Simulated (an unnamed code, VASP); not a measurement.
Au3C in VASP and in the unnamed code

Contents of INCAR:

```
ALGO = Normal
DIPOL = 0.5 0.5 0.359
EDIFF = 1E-6
ENCUT = 520
GGA = PE
IDIPOL = 3
ISIF = 2
ISMEAR = 0
LASPH = True
LCHARG = True
LDIPOL = True
LELF = True
LREAL = False
LVACPOTAV = True
LVHAR = True
LWAVE = False
NBANDS = 26
NELM = 60
PREC = Accurate
SIGMA = 0.1
```

Contents of KPOINTS:

```
k-points
0
Gamma
  9 9 1
```

POSCAR

```
Au3C
1.0
    2.9402049748      0.0000000000      0.0000000000
   -1.4701024874      2.5462922005      0.0000000000
    0.0000000000      0.0000000000     21.8974947720
Au C
3 1
Direct
    0.6666666667      0.3333333333      0.1826692981
    0.3333333333      0.6666666667      0.2945190844
    0.0000000000      0.0000000000      0.4063247812
    0.0000000000      0.0000000000      0.5510901999
```

Input for the unnamed code:

```yaml
crystal:
  lattice:
    - [2.9402049748, 0.0, 0.0]
    - [-1.4701024874, 2.5462922005, 0.0]
    - [0.0, 0.0, 21.897494772]
  atoms:
    - { symbol: Au, position: [0.6666666667, 0.3333333333, 0.1826692981] }
    - { symbol: Au, position: [0.3333333333, 0.6666666667, 0.2945190844] }
    - { symbol: Au, position: [0.0, 0.0, 0.4063247812] }
    - { symbol: C, position: [0.0, 0.0, 0.5510901999] }
basis:
  ecutwfc: 420
kpoints:
  mp_grid: { grid: [9, 9, 1] }
hamiltonian:
  xc: pbe
scf:
  occupations: { method: gaussian, width: 0.1 }
output:
  forces: true
  eigenvalues: true
efield:
  axis: 3
  dipole_correction: true
  ramp_width: 0.04
```

Alike in both runs: task single point; functional PBE; k mesh 9 × 9 × 1; occupations gaussian, width 0.1 eV; no spin polarisation.

|  | VASP | unnamed code |
| --- | --- | --- |
| version | VASP 6.6.1 | unnamed code |
| potentials or method | VASP PAW PBE potentials, release 64 (Au, C) | scalar-relativistic, plane waves, PAW |
| plane-wave cutoff (eV) | 520 | 420 |
| valence electrons in the cell | 37 | 61 |

The unnamed code gave:

| Property | Result |
| --- | --- |
| gap on the k mesh at the Fermi level (eV) | none |
| rms of the force components (eV/Å) | 0.259 |
| work function, face that differs most (eV) | 6.01 |

Q: Which values does VASP return?

A: gap on the k mesh at the Fermi level (eV): none; rms of the force components (eV/Å): 0.258; work function, face that differs most (eV): 6.00.

Atom by atom the forces differ by 0.003 eV/Å (rms over components). A gap of «none» marks a metal or a gap that the smearing closes. With one functional, cell and mesh, what is left measures potentials, basis and numerics. VASP's potentials hold 37 valence electrons a cell and the unnamed code's 61, so a difference there can come from the potentials and not from the codes.

Spin-orbit coupling is off throughout.

Time and hardware:

|  | VASP | unnamed code |
| --- | --- | --- |
| wall time | not given | 4.4 s |
| run on | 1 core | 1 thread |
| processor | Intel Xeon Platinum 8259CL (Skylake/Cascade Lake) | Intel Xeon Platinum 8488C (Sapphire Rapids) |
| launch command | `mpirun -np 1 vasp_std > vasp.out` | `dft run input.yaml --threads 1 --pin off --max-ram 3072MiB --backend cpu --events-out ev --progress --plain --runs-dir out` |

Each run was timed once on a host shared with other jobs, which can slow it. A time includes anything else that the run computed. The unnamed code was a development build.
